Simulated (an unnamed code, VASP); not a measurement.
## One calculation of Si2Mo, two programs

```xyz
12
Lattice="-3.1901 0.0000 0.0000 0.0000 -3.1901 0.0000 -1.2760 0.0000 15.6428" Properties=species:S:1:pos:R:3 pbc="T T T"
Si    0.0000    0.0000    0.6653
Si   -1.5950   -1.5950   12.3974
Si    0.0000    0.0000    8.4867
Si   -1.5950   -1.5950    4.5760
Si    0.0000    0.0000    3.2454
Si   -1.5950   -1.5950   14.9775
Si    0.0000    0.0000   11.0668
Si   -1.5950   -1.5950    7.1561
Mo   -1.5950   -1.5950    9.7767
Mo   -3.1901   -3.1901    5.8660
Mo   -1.5950   -1.5950    1.9553
Mo   -3.1901   -3.1901   13.6874
```

Alike in both runs: task single point; functional PBEsol; k mesh 15 × 15 × 3; occupations gaussian, width 0.15 eV; no spin polarisation.

|  | VASP | unnamed code |
| --- | --- | --- |
| version | VASP 6.6.1 | unnamed code |
| potentials or method | VASP PAW PBE potentials, release 64 (Si, Mo_sv) | scalar-relativistic, plane waves, PAW |
| plane-wave cutoff (eV) | 520 | 420 |
| valence electrons in the cell | 88 | 88 |

```csv
,VASP,unnamed code,unnamed code less VASP
gap on the k mesh at the Fermi level (eV),none,none,-
pressure (GPa),5.7,5.4,-0.38
"traceless stress, the component that is largest in VASP (GPa)",5.31,5.32,+0.008
rms of the force components (eV/Å),1.103,1.104,+0.0008
```

VASP's potentials were made for PBE, not for PBEsol. Atom by atom the forces differ by 0.003 eV/Å (rms over components). A gap of «none» marks a metal or a gap that the smearing closes.

Cost of the runs:

|  | VASP | unnamed code |
| --- | --- | --- |
| wall time | not given | 76 s |
| run on | 1 core | 2 threads |
| processor | virtual AMD Turin | Intel Xeon at 2.7 GHz |
| launch command | `mpirun -np 1 vasp_std > vasp.out` | `dft run input.yaml --threads 2 --pin off --max-ram 5120MiB --backend cpu --events-out ev --progress --plain --runs-dir out` |

Each time is that of a single run on a shared host, so it is rough. A run may also have computed things that aren't shown. The unnamed code was a development build.
